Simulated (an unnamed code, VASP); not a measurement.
**One calculation of PtSe2, two programs**

```
Pt Se
1.0
     3.73982    0.00000    0.00000
    -1.86991    3.23877    0.00000
     0.00000    0.00000   30.06206
Pt Se
1 2
Direct
  0.00000 0.00000 0.29938
  0.33333 0.66667 0.34257
  0.66667 0.33333 0.25619
```

Change from the starting cell: hydrostatic strain +1.0%.

Alike in both runs: task single point; functional HSE06; k mesh 6 × 6 × 1; no spin polarisation.

```csv
,VASP,unnamed code
version,VASP 6.6.1,unnamed code
potentials or method,"VASP PAW PBE potentials, release 64 (Pt, Se)","plane waves, PAW"
plane-wave cutoff (eV),520,420
occupations,"gaussian, width 0.01 eV",fixed
valence electrons in the cell,22,50
```

The unnamed code gave:

- gap on the k mesh at the Fermi level (eV): 2.26
- rms of the force components (eV/Å): 0.125

**Question.** Estimate VASP's values.

**Answer.** gap on the k mesh at the Fermi level (eV): 2.24; rms of the force components (eV/Å): 0.133.

Atom by atom the forces differ by 0.007 eV/Å (rms over components). VASP's potentials hold 22 valence electrons a cell and the unnamed code's 50, so a difference there can come from the potentials and not from the codes. The unnamed code's warnings: stress exchange threshold loose, stress scf threshold loose.

Spin-orbit coupling is off throughout.

Time and hardware:

|  | VASP | unnamed code |
| --- | --- | --- |
| wall time | not given | 85 s |
| run on | 1 core | 2 threads |
| processor | Intel Xeon 8259CL | AMD EPYC 7R13 (Zen 3) |
| GPUs | none | 1 NVIDIA H100 GPU |
| launch command | `mpirun -np 1 vasp_std > vasp.out` | not recorded |

Each run was timed once on a shared host, so it is rough. A time includes anything else that the run computed. The unnamed code was a development build.
